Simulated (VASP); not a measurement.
# CsRe3 in VASP: notebook

The runs below take CsRe3 through single point, relaxation of cell and atoms, with PBE.

All numbers are computed with VASP 6.6.1; they aren't measurements. Logs are shortened: lines on timing, memory, paths and dates and some standing lists are left out, and cuts for length are marked.

## Step 1: The cell of the first run

The typed cell holds 4 atoms: a = 4.646 Å, b = 4.646 Å, c = 4.646 Å, α = 120.02°, β = 120.02°, γ = 89.97°.

## Step 2: Single point, PBE

INCAR

```
PREC = Accurate
ENCUT = 520
EDIFF = 1E-6
ISMEAR = 0
SIGMA = 0.1
LREAL = F
LASPH = T
NELM = 80
ALGO = Normal
ISIF = 2
LWAVE = F
LCHARG = F
GGA = PE
NBANDS = 23
```

KPOINTS

```
Automatic mesh
0
Gamma
  6 6 6
```

POSCAR

```
CsRe3
1.0
   -2.3221151136      2.3221151136      3.2858901149
    2.3221151136     -2.3221151136      3.2858901149
    2.3221151136      2.3221151136     -3.2858901149
Cs Re
1 3
Direct
    0.0000000000      0.0000000000      0.0000000000
    0.5000000000      0.5000000000      0.0000000000
    0.2500000000      0.7500000000      0.5000000000
    0.7500000000      0.2500000000      0.5000000000
```

Potentials or basis: VASP PAW PBE potentials, release 64 (Cs_sv, Re).

On the command line:

```console
$ cat potpaw_PBE.64/Cs_sv/POTCAR potpaw_PBE.64/Re/POTCAR > POTCAR
$ mpirun -np 1 vasp_std > vasp.out
```

OUTCAR:

```text
PREC = Accurate
   ENCUT = 520
   EDIFF = 1E-6
   ISMEAR = 0
   LREAL = F
   LASPH = T
   NELM = 80
   ISIF = 2
   GGA = PE

 ion  position               nearest neighbor table
   1  0.000  0.000  0.000-   4 2.84   3 2.84   3 2.84   4 2.84   3 2.84   4 2.84   4 2.84   3 2.84
                             2 3.28   2 3.28   2 3.28   2 3.28   2 3.29   2 3.29
   2  0.500  0.500  0.000-   3 2.84   4 2.84   3 2.84   4 2.84   3 2.84   4 2.84   3 2.84   4 2.84
                             1 3.28   1 3.28   1 3.28   1 3.28   1 3.29   1 3.29
   3  0.250  0.750  0.500-   1 2.84   2 2.84   1 2.84   2 2.84   1 2.84   2 2.84   1 2.84   2 2.84
                             4 3.28   4 3.28   4 3.28   4 3.28   4 3.29   4 3.29
   4  0.750  0.250  0.500-   2 2.84   1 2.84   1 2.84   2 2.84   1 2.84   2 2.84   2 2.84   1 2.84
                             3 3.28   3 3.28   3 3.28   3 3.28   3 3.29   3 3.29

  LATTYP: Found a body centered tetragonal cell.
 ALAT       =     4.6442302272
 C/A-ratio  =     1.4150418709

  Lattice vectors:

 A1 = (  -2.3221151136,   2.3221151136,   3.2858901149)
 A2 = (   2.3221151136,  -2.3221151136,   3.2858901149)
 A3 = (   2.3221151136,   2.3221151136,  -3.2858901149)

Analysis of symmetry for initial positions (statically):
=====================================================================
 Subroutine PRICEL returns:
 Original cell was already a primitive cell.

 Routine SETGRP: Setting up the symmetry group for a
 body centered tetragonal supercell.

 Subroutine GETGRP returns: Found 16 space group operations
 (whereof 16 operations were pure point group operations)
 out of a pool of 16 trial point group operations.

The static configuration has the point symmetry D_4h.

Analysis of symmetry for dynamics (positions and initial velocities):
=====================================================================
 Subroutine PRICEL returns:
 Original cell was already a primitive cell.

 Routine SETGRP: Setting up the symmetry group for a
 body centered tetragonal supercell.

 Subroutine GETGRP returns: Found 16 space group operations
 (whereof 16 operations were pure point group operations)
 out of a pool of 16 trial point group operations.

The dynamic configuration has the point symmetry D_4h.

 Subroutine INISYM returns: Found 16 space group operations
 (whereof 16 operations are pure point group operations),
 and found     1 'primitive' translations

----------------------------------------------------------------------------------------

                                     Primitive cell

  volume of cell :      70.8730

  direct lattice vectors                    reciprocal lattice vectors
    -2.322115114  2.322115114  3.285890115     0.000000000  0.215320936  0.152165770
     2.322115114 -2.322115114  3.285890115     0.215320936  0.000000000  0.152165770
     2.322115114  2.322115114 -3.285890115     0.215320936  0.215320936  0.000000000

  length of vectors
     4.645590495  4.645590495  4.645590495     0.263661767  0.263661767  0.304509788

  position of ions in fractional coordinates (direct lattice)
     0.000000000  0.000000000  0.000000000
     0.500000000  0.500000000  0.000000000
     0.250000000  0.750000000  0.500000000
     0.750000000  0.250000000  0.500000000

  ion indices of the primitive-cell ions
   primitive index   ion index
                 1           1
                 2           2
                 3           3
                 4           4

----------------------------------------------------------------------------------------

 KPOINTS: Automatic mesh

Automatic generation of k-mesh.
 Grid dimensions read from file:
 generate k-points for:    6    6    6

 Generating k-lattice:

  Cartesian coordinates                     Fractional coordinates (reciprocal lattice)
     0.000000000  0.035886823  0.025360962     0.166666667  0.000000000  0.000000000
     0.035886823  0.000000000  0.025360962     0.000000000  0.166666667  0.000000000
     0.035886823  0.035886823  0.000000000     0.000000000  0.000000000  0.166666667

  Length of vectors
     0.043943628  0.043943628  0.050751631

  Shift w.r.t. Gamma in fractional coordinates (k-lattice)
     0.000000000  0.000000000  0.000000000

 Subroutine IBZKPT returns following result:
 ===========================================

 Found     30 irreducible k-points:

 Following reciprocal coordinates:
            Coordinates               Weight
  0.000000  0.000000  0.000000      1.000000
  0.166667 -0.000000  0.000000      8.000000
  0.333333  0.000000 -0.000000      8.000000
  0.500000  0.000000 -0.000000      4.000000
  0.166667  0.166667  0.000000      8.000000
  0.333333  0.166667  0.000000     16.000000
[... 16 lines left out ...]
 -0.333333 -0.333333  0.166667      8.000000
 -0.166667 -0.333333  0.166667      8.000000
 [... further k-points ...]
   k-points           NKPTS =     30   k-points in BZ     NKDIM =     30   number of bands    NBANDS=     23
   number of dos      NEDOS =    301   number of ions     NIONS =      4
   total plane-waves  NPLWV =  46656
   dimension x,y,z NGX =    36 NGY =   36 NGZ =   36
   dimension x,y,z NGXF=    72 NGYF=   72 NGZF=   72
   ions per type =               1   3
   NGX,Y,Z   is equivalent  to a cutoff of  12.88, 12.88, 12.88 a.u.
   NGXF,Y,Z  is equivalent  to a cutoff of  25.77, 25.77, 25.77 a.u.
 SYSTEM =  unknown system
   PREC   = accura    normal or accurate (medium, high low for compatibility)
   ISTART =      0    job   : 0-new  1-cont  2-samecut
   ICHARG =      2    charge: 1-file 2-atom 10-const
   ISPIN  =      1    spin polarized calculation?
   LNONCOLLINEAR =      F non collinear calculations
   LSORBIT =      F    spin-orbit coupling
   LASPH  =      T    aspherical Exc in radial PAW
   ENCUT  =  520.0 eV  38.22 Ry    6.18 a.u.   8.64  8.64  8.64*2*pi/ulx,y,z
   NELM   =     80;   NELMIN=  2; NELMDL= -5     # of ELM steps
   EDIFF  = 0.1E-05   stopping-criterion for ELM
   LREAL  =      F    real-space projection
   EDIFFG = 0.1E-04   stopping-criterion for IOM
   NSW    =      0    number of steps for IOM
   IBRION =     -1    ionic relax: 0-MD 1-quasi-New 2-CG
   NFREE  =      0    steps in history (QN), initial steepest desc. (CG)
   ISIF   =      2    stress and relaxation
   ISYM   =      2    0-nonsym 1-usesym 2-fastsym
   POTIM  = 0.5000    time-step for ionic-motion
   TEBEG  =    0.0;   TEEND  =   0.0 temperature during run
   PSTRESS=    0.0 pullay stress
   NELECT =      30.0000    total number of electrons
   NUPDOWN=      -1.0000    fix difference up-down
   EMIN   =  10.00;   EMAX   =-10.00  energy-range for DOS
   EFERMI =   0.00;   METHOD = LEGACY
   ISMEAR =     0;   SIGMA  =   0.10  broadening in eV -4-tet -1-fermi 0-gaus
   EFERMI_NEDOS =   21; number of points for ismear=-14 and -15
   IALGO  =     38    algorithm
   IMIX   =      4    mixing-type and parameters
     AMIX     =   0.40;   BMIX     =  1.00
     AMIX_MAG =   1.60;   BMIX_MAG =  1.00
  volume/ion in A,a.u.               =      17.72       119.57
  Fermi-wavevector in a.u.,A,eV,Ry     =   1.229198  2.322847 20.557410  1.510927
  Thomas-Fermi vector in A             =   2.364094
   LORBIT       =      0    0 simple, 1 ext, 2 COOP (PROOUT), +10 PAW based schemes
   GGA     = PE    functional components
   LHFCALC =     F    Hartree Fock is set to
   AEXX    =    0.0000 exact exchange contribution
   IVDW    =     0    specifies the selected vdW correction
   LEPSILON=     F    determine dielectric tensor
   LRPA    =     F    only Hartree local field effects (RPA)
 non-spin polarized calculation
 Gauss-broadening in eV      SIGMA  =   0.10
  energy-cutoff  :      520.00
  volume of cell :       70.87
 maximum number of plane-waves:      1932
 NGX is ok and might be reduce to    36

 number of electron      30.0000000 magnetization

 Free energy of the ion-electron system (eV)
  ---------------------------------------------------
  ext. energy  EPLUGINS =         0.00000000
  ---------------------------------------------------
  free energy    TOTEN  =       -29.47947722 eV

  energy without entropy =      -29.46356371  energy(sigma->0) =      -29.47152046

 E-fermi :   7.1706     XC(G=0): -12.8068

 val. band max:        7.1143637826   @ k =   0.5000   0.5000   0.5000
 cond. band min:       7.1781849131   @ k =  -0.1667  -0.3333   0.1667
 fundamental gap:      0.0638211305
 Fermi energy:         7.1705838285

 k-point     1 :       0.0000    0.0000    0.0000
  band No.  band energies     occupation
      1     -15.2469      2.00000
      2      -2.9409      2.00000
      3      -2.9408      2.00000
      4      -2.9408      2.00000
      5       0.7257      2.00000
      6       2.1756      2.00000
[... 15 lines left out ...]
     22      12.9296      0.00000
     23      12.9297      0.00000

 k-point     2 :       0.1667   -0.0000    0.0000
  band No.  band energies     occupation
      1     -15.2063      2.00000
      2      -3.2873      2.00000
      3      -2.9507      2.00000
      4      -2.9507      2.00000
      5       1.6176      2.00000
      6       2.5191      2.00000
[... 15 lines left out ...]
     22      12.4260      0.00000
     23      12.4423      0.00000

 k-point     3 :       0.3333    0.0000   -0.0000
  band No.  band energies     occupation
      1     -15.1257      2.00000
      2      -3.7136      2.00000
      3      -2.9620      2.00000
      4      -2.9619      2.00000
      5       2.7852      2.00000
      6       3.3446      2.00000
[... 15 lines left out ...]
     22      11.6847      0.00000
     23      11.6882      0.00000
[... 495 lines left out ...]
 k-point    23 :      -0.3333   -0.3333    0.1667
  band No.  band energies     occupation
      1     -15.0837      2.00000
      2      -3.6988      2.00000
      3      -2.9984      2.00000
      4      -2.8869      2.00000
      5       2.4127      2.00000
      6       2.7002      2.00000
[... 15 lines left out ...]
     22      10.2779      0.00000
     23      12.0539      0.00000

 k-point    24 :      -0.1667   -0.3333    0.1667
  band No.  band energies     occupation
      1     -15.1302      2.00000
      2      -3.7102      2.00000
      3      -2.9346      2.00000
      4      -2.8546      2.00000
      5       2.5679      2.00000
      6       2.9979      2.00000
[... 15 lines left out ...]
     22      10.4487      0.00000
     23      11.8877      0.00000

 [... further k-points ...]

------------------------ aborting loop because EDIFF is reached ----------------------------------------

  FORCE on cell =-STRESS in cart. coord.  units (eV):
  Direction    XX          YY          ZZ          XY          YZ          ZX
  --------------------------------------------------------------------------------------
  -------------------------------------------------------------------------------------
  Total        1.1197184      1.1197184      1.0629515      0.0000000      0.0000000      0.0000000
  in kB       25.3127235     25.3127235     24.0294330      0.0000000      0.0000000      0.0000000
  external PRESSURE =      24.8849600 kB  Pullay stress =       0.0000000 kB

 VOLUME and BASIS-vectors are now :
 -----------------------------------------------------------------------------
  energy-cutoff  :      520.00
  volume of cell :       70.87
      direct lattice vectors                 reciprocal lattice vectors
    -2.322115114  2.322115114  3.285890115     0.000000000  0.215320936  0.152165770
     2.322115114 -2.322115114  3.285890115     0.215320936  0.000000000  0.152165770
     2.322115114  2.322115114 -3.285890115     0.215320936  0.215320936  0.000000000

 POSITION                                       TOTAL-FORCE (eV/Angst)
 -----------------------------------------------------------------------------------
      0.00000      0.00000      0.00000        -0.000000     -0.000000     -0.000000
      0.00000      0.00000      3.28589        -0.000000     -0.000000     -0.000000
      2.32212      0.00000      1.64295        -0.000000      0.000000      0.000000
      0.00000      2.32212      1.64295         0.000000     -0.000000      0.000000
 -----------------------------------------------------------------------------------
    total drift:                               -0.000000      0.000000      0.000000

  FREE ENERGIE OF THE ION-ELECTRON SYSTEM (eV)
  ---------------------------------------------------
  free  energy   TOTEN  =       -29.4794772184 eV

  energy  without entropy=      -29.4635637102  energy(sigma->0) =      -29.47152046
```

Run time: 2.8 min. Hardware: 1 thread of Intel Xeon 8259CL, shared host; peak memory 0.22 GiB.

What came out:

- Free energy: -29.4795 eV
- Pressure: 2.5 GPa
- Band gap on the k mesh: zero (bands 15 and 16 overlap by 1.46 eV)

Stress tensor (GPa, compression positive):
```
2.53 0.00 0.00
0.00 2.53 0.00
0.00 0.00 2.40
```

Caveat: spin-orbit coupling is left out, which moves the levels of the heavy elements.

## Step 3: Single point, PBE

INCAR

```
SYSTEM = CsRe3
  ALGO = Normal
  EDIFF = 1E-6
  ENCUT = 520
  GGA = PE
  ISIF = 2
  ISMEAR = 0
  LASPH = .TRUE.
  LCHARG = .FALSE.
  LREAL = .FALSE.
  LWAVE = .FALSE.
  NBANDS = 23
  NELM = 100
  PREC = Accurate
  SIGMA = 0.1
```

KPOINTS

```
k-points
0
G
  12 12 12
  0 0 0
```

POSCAR

```
CsRe3
1.0
    0.0000000000      3.2846078296      3.2846078296
    3.2846078296      0.0000000000      3.2846078296
    3.2846078296      3.2846078296      0.0000000000
Cs Re
1 3
Direct
    0.0000000000      0.0000000000      0.0000000000
    0.5000000000      0.5000000000      0.5000000000
    0.2500000000      0.2500000000      0.2500000000
    0.7500000000      0.7500000000      0.7500000000
```

Potentials or basis: VASP PAW PBE potentials, release 64 (Cs_sv, Re).

On the command line:

```console
$ cat potpaw_PBE.64/Cs_sv/POTCAR potpaw_PBE.64/Re/POTCAR > POTCAR
$ mpirun -np 1 vasp_std > vasp.out
```

OUTCAR:

```text
SYSTEM = CsRe3
   EDIFF = 1E-6
   ENCUT = 520
   GGA = PE
   ISIF = 2
   ISMEAR = 0
   LASPH = .TRUE.
   LREAL = .FALSE.
   NELM = 100
   PREC = Accurate

 ion  position               nearest neighbor table
   1  0.000  0.000  0.000-   4 2.84   4 2.84   4 2.84   3 2.84   3 2.84   3 2.84   4 2.84   3 2.84
                             2 3.28   2 3.28   2 3.28   2 3.28   2 3.28   2 3.28
   2  0.500  0.500  0.500-   3 2.84   3 2.84   3 2.84   4 2.84   4 2.84   4 2.84   4 2.84   3 2.84
[... 829 lines left out ...]
  Direction    XX          YY          ZZ          XY          YZ          ZX
  --------------------------------------------------------------------------------------
  -------------------------------------------------------------------------------------
  Total        1.0711676      1.0711676      1.0711676      0.0000000     -0.0000000      0.0000000
  in kB       24.2151651     24.2151651     24.2151651      0.0000000     -0.0000000      0.0000000
  external PRESSURE =      24.2151651 kB  Pullay stress =       0.0000000 kB

 VOLUME and BASIS-vectors are now :
 -----------------------------------------------------------------------------
  energy-cutoff  :      520.00
  volume of cell :       70.87
      direct lattice vectors                 reciprocal lattice vectors
     0.000000000  3.284607830  3.284607830    -0.152225174  0.152225174  0.152225174
     3.284607830  0.000000000  3.284607830     0.152225174 -0.152225174  0.152225174
     3.284607830  3.284607830  0.000000000     0.152225174  0.152225174 -0.152225174

 POSITION                                       TOTAL-FORCE (eV/Angst)
 -----------------------------------------------------------------------------------
      0.00000      0.00000      0.00000        -0.000000      0.000000      0.000000
      3.28461      3.28461      3.28461        -0.000000      0.000000      0.000000
      1.64230      1.64230      1.64230         0.000000      0.000000     -0.000000
      4.92691      4.92691      4.92691         0.000000     -0.000000      0.000000
 -----------------------------------------------------------------------------------
    total drift:                                0.000000      0.000000      0.000000

  FREE ENERGIE OF THE ION-ELECTRON SYSTEM (eV)
  ---------------------------------------------------
  free  energy   TOTEN  =       -29.4998422539 eV

  energy  without entropy=      -29.4867300808  energy(sigma->0) =      -29.49328617
```

OSZICAR:

```text
N       E                     dE             d eps       ncg     rms          rms(c)
DAV:   1     0.142751770054E+03    0.14275E+03   -0.14143E+04  6578   0.152E+03
DAV:   2    -0.150291859594E+02   -0.15778E+03   -0.14339E+03  6141   0.414E+02
DAV:   3    -0.306335327845E+02   -0.15604E+02   -0.14009E+02  6097   0.136E+02
DAV:   4    -0.315123980494E+02   -0.87887E+00   -0.84670E+00  5724   0.344E+01
DAV:   5    -0.315515625914E+02   -0.39165E-01   -0.38487E-01  5859   0.926E+00    0.378E+01
DAV:   6    -0.299243245073E+02    0.16272E+01   -0.23235E+00  5984   0.318E+01    0.128E+01
DAV:   7    -0.295642745814E+02    0.36005E+00   -0.94216E-01  6225   0.174E+01    0.244E+00
DAV:   8    -0.295195560153E+02    0.44719E-01   -0.14696E-01  6448   0.869E+00    0.822E-01
DAV:   9    -0.295003435658E+02    0.19212E-01   -0.30206E-02  6280   0.294E+00    0.533E-01
DAV:  10    -0.294999028518E+02    0.44071E-03   -0.34535E-03  5632   0.570E-01    0.206E-01
DAV:  11    -0.294998588813E+02    0.43971E-04   -0.34788E-04  6208   0.362E-01    0.287E-02
DAV:  12    -0.294998519057E+02    0.69756E-05   -0.26216E-05  5499   0.519E-02    0.176E-02
DAV:  13    -0.294998425053E+02    0.94004E-05   -0.16129E-06  3280   0.340E-02    0.336E-03
DAV:  14    -0.294998422539E+02    0.25144E-06   -0.93435E-07  3098   0.255E-02
   1 F= -.29499842E+02 E0= -.29493286E+02  d E =-.131122E-01
```

stdout:

```text
POSCAR found type information on POSCAR CsRe
 POSCAR found :  2 types and       4 ions
 scaLAPACK will be used
 LDA part: xc-table for (Slater+PW92), standard interpolation
 POSCAR, INCAR and KPOINTS ok, starting setup
 FFT: planning ... GRIDC
 FFT: planning ... GRID_SOFT
 FFT: planning ... GRID
 WAVECAR not read
 entering main loop
```

It took 4.7 min on 1 thread of Intel Xeon 8259CL, shared host; peak memory 0.27 GiB.

What came out:

```
Free energy            : -29.4998 eV
Pressure               : 2.4 GPa
Band gap on the k mesh : zero (bands 15 and 16 overlap by 1.47 eV)
```

Levels at points of the mesh, in eV from the Fermi level:
```
           k point  band 11  band 12  band 13  band 14  band 15  band 16  band 17  band 18  band 19  band 20
(0.00, 0.00, 0.00)    -0.59    -0.59    -0.59    -0.49    -0.49    -0.49     1.04     1.04     1.34     1.34
(0.50, 0.00, 0.00)    -2.15    -2.04    -2.04    -1.16    -1.16    -0.94     0.82     0.82     2.38     2.38
(0.50, 0.50, 0.00)    -1.71    -1.32    -1.32    -0.95    -0.08     0.53     0.81     0.81     1.23     2.23
```

Caveat: spin-orbit coupling is left out, which moves the levels of the heavy elements.

(Continued in part 2 of 2.)

The gap in the log of VASP goes by the Fermi energy; the results here count the filled bands.